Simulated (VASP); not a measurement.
# Pb (P6/mmm) in VASP: further runs

Runs on Pb. Level: PBE+D3(BJ). Tasks: single point, relaxation of cell and atoms.

Program: VASP 6.6.1. These are calculated values, not measurements. Logs are shortened: lines on timing, memory, paths and dates and some standing lists are left out, and cuts for length are marked.

### 1 The cell of the first run

It takes space group P6/mmm (No. 191, hexagonal). Conventional cell: a = 3.756 Å, b = 3.756 Å, c = 5.436 Å, α = 90.00°, β = 90.00°, γ = 120.00°. Pb (site symmetry -6m2) has 3 Pb at 2.17 Å within 2.9 Å.

### 2 Single point, PBE+D3(BJ)

File INCAR:

```
SYSTEM = Pb
PREC = Accurate
ENCUT = 520
EDIFF = 1E-6
ISMEAR = 0
SIGMA = 0.1
LREAL = .False.
LASPH = .True.
NELM = 60
ALGO = Normal
ISIF = 2
LWAVE = .False.
LCHARG = .False.
GGA = PE
IVDW = 12
NBANDS = 21
```

File KPOINTS:

```
regular mesh
0
Gamma
  6 6 4
  0 0 0
```

File POSCAR:

```
Pb
1.0
    3.7558702060      0.0000000000      0.0000000000
   -1.8779351030      3.2526790117      0.0000000000
    0.0000000000      0.0000000000      5.4361924759
Pb
2
Direct
    0.3333333333      0.6666666667      0.0000000000
    0.6666666667      0.3333333333      0.0000000000
```

Potentials or basis: VASP PAW PBE potentials, release 64 (Pb_d).

Launch:

```bash
cat potpaw_PBE.64/Pb_d/POTCAR > POTCAR
mpirun -np 1 vasp_std > vasp.out
```

OUTCAR:

```text
SYSTEM = Pb
   PREC = Accurate
   ENCUT = 520
   EDIFF = 1E-6
   ISMEAR = 0
   LREAL = .False.
   LASPH = .True.
   NELM = 60
   ISIF = 2
   GGA = PE
   IVDW = 12
 IVDW          = 12

 ion  position               nearest neighbor table
   1  0.333  0.667  0.000-   2 2.17   2 2.17   2 2.17
   2  0.667  0.333  0.000-   1 2.17   1 2.17   1 2.17

  LATTYP: Found a hexagonal cell.
 ALAT       =     3.7558702060
 C/A-ratio  =     1.4473856065

  Lattice vectors:

 A1 = (   3.7558702060,   0.0000000000,   0.0000000000)
 A2 = (  -1.8779351030,   3.2526790117,   0.0000000000)
 A3 = (   0.0000000000,   0.0000000000,   5.4361924759)

Analysis of symmetry for initial positions (statically):
=====================================================================
 Subroutine PRICEL returns:
 Original cell was already a primitive cell.

 Routine SETGRP: Setting up the symmetry group for a
 hexagonal supercell.

 Subroutine GETGRP returns: Found 24 space group operations
 (whereof 24 operations were pure point group operations)
 out of a pool of 24 trial point group operations.

The static configuration has the point symmetry D_6h.

Analysis of symmetry for dynamics (positions and initial velocities):
=====================================================================
 Subroutine PRICEL returns:
 Original cell was already a primitive cell.

 Routine SETGRP: Setting up the symmetry group for a
 hexagonal supercell.

 Subroutine GETGRP returns: Found 24 space group operations
 (whereof 24 operations were pure point group operations)
 out of a pool of 24 trial point group operations.

The dynamic configuration has the point symmetry D_6h.

 Subroutine INISYM returns: Found 24 space group operations
 (whereof 24 operations are pure point group operations),
 and found     1 'primitive' translations

----------------------------------------------------------------------------------------

                                     Primitive cell

  volume of cell :      66.4120

  direct lattice vectors                    reciprocal lattice vectors
     3.755870206  0.000000000  0.000000000     0.266249882  0.153719441  0.000000000
    -1.877935103  3.252679012  0.000000000     0.000000000  0.307438882  0.000000000
     0.000000000  0.000000000  5.436192476     0.000000000  0.000000000  0.183952280

  length of vectors
     3.755870206  3.755870206  5.436192476     0.307438882  0.307438882  0.183952280

  position of ions in fractional coordinates (direct lattice)
     0.333333333  0.666666667  0.000000000
     0.666666667  0.333333333  0.000000000

  ion indices of the primitive-cell ions
   primitive index   ion index
                 1           1
                 2           2

----------------------------------------------------------------------------------------

 KPOINTS: regular mesh

Automatic generation of k-mesh.
 Grid dimensions read from file:
 generate k-points for:    6    6    4

 Generating k-lattice:

  Cartesian coordinates                     Fractional coordinates (reciprocal lattice)
     0.044374980  0.025619907  0.000000000     0.166666667  0.000000000  0.000000000
     0.000000000  0.051239814  0.000000000     0.000000000  0.166666667  0.000000000
     0.000000000  0.000000000  0.045988070     0.000000000  0.000000000  0.250000000

  Length of vectors
     0.051239814  0.051239814  0.045988070

  Shift w.r.t. Gamma in fractional coordinates (k-lattice)
     0.000000000  0.000000000  0.000000000

 Subroutine IBZKPT returns following result:
 ===========================================

 Found     21 irreducible k-points:

 Following reciprocal coordinates:
            Coordinates               Weight
  0.000000  0.000000  0.000000      1.000000
  0.166667 -0.000000  0.000000      6.000000
  0.333333 -0.000000  0.000000      6.000000
  0.500000 -0.000000  0.000000      3.000000
  0.166667  0.166667  0.000000      6.000000
  0.333333  0.166667  0.000000     12.000000
[... 13 lines left out ...]
  0.333333  0.166667  0.500000     12.000000
  0.333333  0.333333  0.500000      2.000000
   k-points           NKPTS =     21   k-points in BZ     NKDIM =     21   number of bands    NBANDS=     21
   number of dos      NEDOS =    301   number of ions     NIONS =      2
   total plane-waves  NPLWV =  31360
   dimension x,y,z NGX =    28 NGY =   28 NGZ =   40
   dimension x,y,z NGXF=    56 NGYF=   56 NGZF=   80
   ions per type =               2
   NGX,Y,Z   is equivalent  to a cutoff of  12.39, 12.39, 12.23 a.u.
   NGXF,Y,Z  is equivalent  to a cutoff of  24.79, 24.79, 24.47 a.u.
 SYSTEM =  Pb
   PREC   = accura    normal or accurate (medium, high low for compatibility)
   ISTART =      0    job   : 0-new  1-cont  2-samecut
   ICHARG =      2    charge: 1-file 2-atom 10-const
   ISPIN  =      1    spin polarized calculation?
   LNONCOLLINEAR =      F non collinear calculations
   LSORBIT =      F    spin-orbit coupling
   LASPH  =      T    aspherical Exc in radial PAW
   ENCUT  =  520.0 eV  38.22 Ry    6.18 a.u.   6.98  6.98 10.11*2*pi/ulx,y,z
   NELM   =     60;   NELMIN=  2; NELMDL= -5     # of ELM steps
   EDIFF  = 0.1E-05   stopping-criterion for ELM
   LREAL  =      F    real-space projection
   EDIFFG = 0.1E-04   stopping-criterion for IOM
   NSW    =      0    number of steps for IOM
   IBRION =     -1    ionic relax: 0-MD 1-quasi-New 2-CG
   NFREE  =      0    steps in history (QN), initial steepest desc. (CG)
   ISIF   =      2    stress and relaxation
   ISYM   =      2    0-nonsym 1-usesym 2-fastsym
   POTIM  = 0.5000    time-step for ionic-motion
   TEBEG  =    0.0;   TEEND  =   0.0 temperature during run
   PSTRESS=    0.0 pullay stress
   NELECT =      28.0000    total number of electrons
   NUPDOWN=      -1.0000    fix difference up-down
   EMIN   =  10.00;   EMAX   =-10.00  energy-range for DOS
   EFERMI =   0.00;   METHOD = LEGACY
   ISMEAR =     0;   SIGMA  =   0.10  broadening in eV -4-tet -1-fermi 0-gaus
   EFERMI_NEDOS =   21; number of points for ismear=-14 and -15
   IALGO  =     38    algorithm
   IMIX   =      4    mixing-type and parameters
     AMIX     =   0.40;   BMIX     =  1.00
     AMIX_MAG =   1.60;   BMIX_MAG =  1.00
  volume/ion in A,a.u.               =      33.21       224.09
  Fermi-wavevector in a.u.,A,eV,Ry     =   1.227567  2.319766 20.502911  1.506921
  Thomas-Fermi vector in A             =   2.362526
   LORBIT       =      0    0 simple, 1 ext, 2 COOP (PROOUT), +10 PAW based schemes
   GGA     = PE    functional components
   LHFCALC =     F    Hartree Fock is set to
   AEXX    =    0.0000 exact exchange contribution
   IVDW    =    12    specifies the selected vdW correction
   LEPSILON=     F    determine dielectric tensor
   LRPA    =     F    only Hartree local field effects (RPA)
 non-spin polarized calculation
 Gauss-broadening in eV      SIGMA  =   0.10
  energy-cutoff  :      520.00
  volume of cell :       66.41
 maximum number of plane-waves:      1800
 NGX is ok and might be reduce to    28
   NGX = 13   NGY = 13   NGZ = 21

 number of electron      28.0000001 magnetization

 Free energy of the ion-electron system (eV)
  ---------------------------------------------------
  ext. energy  EPLUGINS =         0.00000000
  ---------------------------------------------------
  free energy    TOTEN  =         6.95728152 eV

  energy without entropy =        6.95794390  energy(sigma->0) =        6.95761271

 E-fermi :   7.1402     XC(G=0):  -8.6056

 val. band max:        7.0166103902   @ k =   0.3333   0.3333   0.0000
 cond. band min:       7.2539746519   @ k =   0.5000  -0.0000   0.5000
 fundamental gap:      0.2373642617
 Fermi energy:         7.1401550168

 k-point     1 :       0.0000    0.0000    0.0000
  band No.  band energies     occupation
      1     -14.9858      2.00000
      2     -14.0368      2.00000
      3     -14.0368      2.00000
      4     -13.5020      2.00000
      5     -13.5020      2.00000
      6     -12.7216      2.00000
[... 13 lines left out ...]
     20      15.1135      0.00000
     21      18.3753      0.00000

 k-point     2 :       0.1667   -0.0000    0.0000
  band No.  band energies     occupation
      1     -15.0418      2.00000
      2     -14.5796      2.00000
      3     -14.4310      2.00000
      4     -13.5710      2.00000
      5     -13.4270      2.00000
      6     -12.1137      2.00000
[... 13 lines left out ...]
     20      15.9420      0.00000
     21      16.0708      0.00000

 k-point     3 :       0.3333   -0.0000    0.0000
  band No.  band energies     occupation
      1     -15.4773      2.00000
      2     -15.1766      2.00000
      3     -14.4458      2.00000
      4     -13.6966      2.00000
      5     -13.2504      2.00000
      6     -11.6457      2.00000
[... 13 lines left out ...]
     20      16.9193      0.00000
     21      17.2425      0.00000

 k-point     4 :       0.5000   -0.0000    0.0000
  band No.  band energies     occupation
      1     -15.7054      2.00000
      2     -15.3945      2.00000
      3     -14.3643      2.00000
      4     -13.7543      2.00000
      5     -13.1399      2.00000
      6     -11.8180      2.00000
[... 13 lines left out ...]
     20      17.0344      0.00000
     21      17.0406      0.00000

 k-point     5 :       0.1667    0.1667    0.0000
  band No.  band energies     occupation
      1     -15.4753      2.00000
      2     -14.7956      2.00000
      3     -14.6082      2.00000
      4     -13.6981      2.00000
      5     -13.2510      2.00000
      6     -11.6314      2.00000
[... 13 lines left out ...]
     20      15.5464      0.00000
     21      15.9565      0.00000

 k-point     6 :       0.3333    0.1667    0.0000
  band No.  band energies     occupation
      1     -15.9151      2.00000
      2     -15.0280      2.00000
      3     -14.5032      2.00000
      4     -13.8246      2.00000
      5     -12.9780      2.00000
      6     -11.9669      2.00000
[... 13 lines left out ...]
     20      15.0192      0.00000
     21      16.4375      0.00000

 k-point     7 :       0.3333    0.3333    0.0000
  band No.  band energies     occupation
      1     -16.1288      2.00000
      2     -14.7304      2.00000
      3     -14.7304      2.00000
      4     -13.9066      2.00000
      5     -12.4839      2.00000
      6     -12.4839      2.00000
[... 13 lines left out ...]
     20      15.6902      0.00000
     21      15.6902      0.00000
[... 219 lines left out ...]
      1     -15.4773      2.00000
      2     -15.1766      2.00000
      3     -14.4458      2.00000
      4     -13.6970      2.00000
      5     -13.2511      2.00000
      6     -11.6464      2.00000
[... 13 lines left out ...]
     20      15.6959      0.00000
     21      16.9758      0.00000

 k-point    18 :       0.5000   -0.0000    0.5000
  band No.  band energies     occupation
      1     -15.7054      2.00000
      2     -15.3945      2.00000
      3     -14.3642      2.00000
      4     -13.7548      2.00000
      5     -13.1408      2.00000
      6     -11.8186      2.00000
[... 13 lines left out ...]
     20      15.4777      0.00000
     21      16.0779      0.00000

 k-point    19 :       0.1667    0.1667    0.5000
  band No.  band energies     occupation
      1     -15.4753      2.00000
      2     -14.7956      2.00000
      3     -14.6081      2.00000
      4     -13.6986      2.00000
      5     -13.2515      2.00000
      6     -11.6303      2.00000
[... 13 lines left out ...]
     20      14.0574      0.00000
     21      17.8971      0.00000

 k-point    20 :       0.3333    0.1667    0.5000
  band No.  band energies     occupation
      1     -15.9150      2.00000
      2     -15.0280      2.00000
      3     -14.5031      2.00000
      4     -13.8251      2.00000
      5     -12.9787      2.00000
      6     -11.9676      2.00000
[... 13 lines left out ...]
     20      16.3771      0.00000
     21      17.0601      0.00000

 k-point    21 :       0.3333    0.3333    0.5000
  band No.  band energies     occupation
      1     -16.1288      2.00000
      2     -14.7304      2.00000
      3     -14.7304      2.00000
      4     -13.9073      2.00000
      5     -12.4846      2.00000
      6     -12.4846      2.00000
[... 13 lines left out ...]
     20      16.1279      0.00000
     21      16.1279      0.00000

------------------------ aborting loop because EDIFF is reached ----------------------------------------

 Edisp (eV)   -0.71389

 E8    (eV) :    -0.3574

  FORCE on cell =-STRESS in cart. coord.  units (eV):
  Direction    XX          YY          ZZ          XY          YZ          ZX
  --------------------------------------------------------------------------------------
  -------------------------------------------------------------------------------------
  Total      60.38985    60.38985    -0.83783     0.00000     0.00000     0.00000
  in kB    1456.89381  1456.89381   -20.21248     0.00000     0.00000     0.00000
  external pressure =      964.53 kB  Pullay stress =        0.00 kB

 VOLUME and BASIS-vectors are now :
 -----------------------------------------------------------------------------
  energy-cutoff  :      520.00
  volume of cell :       66.41
      direct lattice vectors                 reciprocal lattice vectors
     3.755870206  0.000000000  0.000000000     0.266249882  0.153719441  0.000000000
    -1.877935103  3.252679012  0.000000000     0.000000000  0.307438882  0.000000000
     0.000000000  0.000000000  5.436192476     0.000000000  0.000000000  0.183952280

 POSITION                                       TOTAL-FORCE (eV/Angst)
 -----------------------------------------------------------------------------------
     -0.00000      2.16845      0.00000         0.000000      0.000000     -0.000000
      1.87794      1.08423      0.00000        -0.000000     -0.000000      0.000000
 -----------------------------------------------------------------------------------
    total drift:                                0.000000     -0.000000     -0.000000

  FREE ENERGIE OF THE ION-ELECTRON SYSTEM (eV)
  ---------------------------------------------------
  free  energy   TOTEN  =         6.2433868715 eV

  energy  without entropy=        6.2440492535  energy(sigma->0) =        6.24371806
```

Run time: 24 s. Hardware: 1 thread of AMD EPYC 7R43 (Zen 3), shared host; peak memory 0.15 GiB.

Results:

- Free energy: 6.2434 eV
- Pressure: 96.5 GPa
- Band gap on the k mesh: zero (band 14 reaches 7.94 eV, above the bottom of band 15 at 6.34 eV)
- Dispersion energy per atom: -0.357 eV

Stress tensor (GPa, compression positive):
```
145.69   0.00   0.00
  0.00 145.69   0.00
  0.00   0.00  -2.02
```

Caveat: spin-orbit coupling is left out, which moves the levels of the heavy elements; pairwise dispersion overbinds metals, which lowers pressure and volume.

### 3 Single point, PBE+D3(BJ)

This run uses another cell than the first one, of 39.95 Å³/atom, 1.203 times its volume.

File INCAR:

```
  ALGO = Normal
  EDIFF = 1E-6
  ENCUT = 520
  GGA = PE
  ISIF = 2
  ISMEAR = 0
  IVDW = 12
  LASPH = T
  LCHARG = F
  LREAL = F
  LWAVE = F
  NBANDS = 21
  NELM = 100
  PREC = Accurate
  SIGMA = 0.1
```

File KPOINTS:

```
k-points
0
Gamma
  6 6 4
```

File POSCAR:

```
Pb
1.0
    5.5510462857      0.0000000000      0.0000000000
   -2.7755231429      4.8073471010      0.0000000000
    0.0000000000      0.0000000000      2.9941979377
Pb
2
Direct
    0.3333333333      0.6666666667      0.0000000000
    0.6666666667      0.3333333333      0.0000000000
```

Potentials or basis: VASP PAW PBE potentials, release 64 (Pb_d).

Launch:

```bash
cat potpaw_PBE.64/Pb_d/POTCAR > POTCAR
mpirun -np 1 vasp_std > vasp.out
```

Wall time 34 s (1 thread of AMD EPYC 7R43 (Zen 3), shared host); peak memory 0.17 GiB.

Results (log left out):

```yaml
Free_energy: -7.2595 eV
Pressure: 0.1 GPa
Band_gap_on_the_k_mesh: zero (band 14 reaches 6.08 eV, above the bottom of band 15 at 3.93 eV)
Dispersion_energy_per_atom: -0.303 eV
```

Stress tensor (GPa, compression positive):
```
-0.08  0.00  0.00
 0.00 -0.08  0.00
 0.00  0.00  0.41
```

Levels at points of the mesh, in eV from the Fermi level:
```tsv
k point	band 10	band 11	band 12	band 13	band 14	band 15	band 16	band 17	band 18	band 19
(0.00, 0.00, 0.00)	-16.95	-11.45	-7.74	-2.34	-2.34	0.92	0.92	3.45	7.12	11.08
(0.50, 0.00, 0.00)	-16.94	-10.53	-9.45	-3.09	-1.86	2.32	3.45	4.95	7.00	8.09
(0.00, 0.00, 0.50)	-16.68	-8.03	-4.30	-4.14	-1.03	0.57	0.57	4.19	4.19	5.73
(0.50, 0.00, 0.50)	-16.74	-7.16	-6.11	-3.30	-2.35	-0.17	1.36	4.64	4.99	5.64
```

Caveat: the k points lie up to 0.52 Å⁻¹ apart; spin-orbit coupling is left out, which moves the levels of the heavy elements; pairwise dispersion overbinds metals, which lowers pressure and volume.

### 4 Relaxation of cell and atoms, PBE+D3(BJ)

This run uses another cell than the first one, of 39.95 Å³/atom, 1.203 times its volume.

File INCAR:

```
SYSTEM = Pb
ALGO = Fast ; EDIFF = 1E-6
EDIFFG = -0.01 ; ENCUT = 600
GGA = PE ; IBRION = 2
ISIF = 3 ; ISMEAR = 0
IVDW = 12 ; LASPH = .TRUE.
LCHARG = .FALSE. ; LREAL = .FALSE.
LWAVE = .FALSE. ; NELM = 60
NSW = 80 ; PREC = Accurate
SIGMA = 0.1
```

File KPOINTS:

```
k-points
0
G
  12 12 14
  0 0 0
```

POSCAR is that of step 3.

Launch:

```bash
cat potpaw_PBE.64/Pb_d/POTCAR > POTCAR
mpirun -np 1 vasp_std > vasp.out
```

Run time: 7.5 min. Hardware: 1 thread of Intel Xeon 6975P-C (Granite Rapids), shared host; peak memory 0.4 GiB.

The run converged. Its results:

| Item | Value |
| --- | --- |
| Free energy | -7.1335 eV |
| Relaxed volume | 39.92 Å³/atom |
| Relaxed cell | a = 5.377 Å, b = 5.377 Å, c = 3.188 Å, α = 90.00°, β = 90.00°, γ = 120.00° |
| Space group after relaxing (to 0.05 Å) | P6/mmm (No. 191) |
| Energy gained by relaxing | 50.3 meV/atom |
| Ionic steps | 7 |
| Pressure after relaxing | 0.0 GPa |
| Band gap on the k mesh | zero (band 14 reaches 6.29 eV, above the bottom of band 15 at 3.15 eV) |
| Dispersion energy per atom | -0.305 eV |

Step by step:
| step | energy change (eV) | largest force (eV/Å) | pressure (GPa) | volume (Å³) |
| --- | --- | --- | --- | --- |
| 1 | 0.0000 | 0.0000 | 1.08 | 79.90 |
| 2 | -0.0885 | 0.0000 | -0.98 | 82.89 |
| 3 | -0.0885 | 0.0000 | -1.00 | 82.88 |
| 4 | -0.1004 | 0.0000 | -0.15 | 80.15 |
| 5 | -0.1005 | 0.0000 | -0.03 | 79.90 |
| 6 | -0.1005 | 0.0000 | -0.08 | 79.97 |
| 7 | -0.1005 | 0.0000 | -0.01 | 79.84 |

Final structure:
```
CELL_PARAMETERS angstrom
5.37732 0.00000 0.00000
-2.68866 4.65690 0.00000
0.00000 0.00000 3.18847
ATOMIC_POSITIONS crystal
Pb 0.33333 0.66667 0.00000
Pb 0.66667 0.33333 0.00000
```

Levels at points of the mesh, in eV from the Fermi level:
```csv
k point,band 10,band 11,band 12,band 13,band 14,band 15,band 16,band 17,band 18
"(0.00, 0.00, 0.00)",-16.55,-10.94,-6.58,-1.66,-1.66,1.73,1.73,4.02,5.64
"(0.50, 0.00, 0.00)",-16.51,-9.90,-8.69,-2.53,-1.17,3.63,4.65,5.83,6.72
"(0.00, 0.00, 0.50)",-16.34,-8.40,-4.03,-3.62,0.14,0.56,0.56,4.35,4.35
"(0.50, 0.00, 0.50)",-16.40,-7.41,-6.22,-2.63,-1.53,-0.30,1.40,4.82,5.31
```

Caveat: spin-orbit coupling is left out, which moves the levels of the heavy elements; pairwise dispersion overbinds metals, which lowers pressure and volume.

### 5 Overview

| task | cell | k mesh | cutoff (eV) | gap on the mesh (eV) | pressure (GPa) |
| --- | --- | --- | --- | --- | --- |
| single point | a = 3.756, b = 3.756, c = 5.436 Å, angles 90.0, 90.0, 120.0°, 2 atoms | 6 × 6 × 4 | 520 | none | 96.5 |
| single point | a = 5.551, b = 5.551, c = 2.994 Å, angles 90.0, 90.0, 120.0°, 2 atoms | 6 × 6 × 4 | 520 | none | 0.1 |
| relaxation of cell and atoms | relaxed from a = 5.551, b = 5.551, c = 2.994 Å, angles 90.0, 90.0, 120.0°, 2 atoms | 12 × 12 × 14 | 600 | none | 0.0 |

Alike in all rows: level PBE+D3(BJ); potentials or basis VASP PAW PBE potentials, release 64 (Pb_d); no spin polarisation; smearing gaussian 0.1 eV.

Caveats: some runs use coarse meshes; spin-orbit coupling is left out, which moves the levels of the heavy elements; pairwise dispersion overbinds metals, which lowers pressure and volume.

Absolute energies hang on the potentials; compare differences alone.
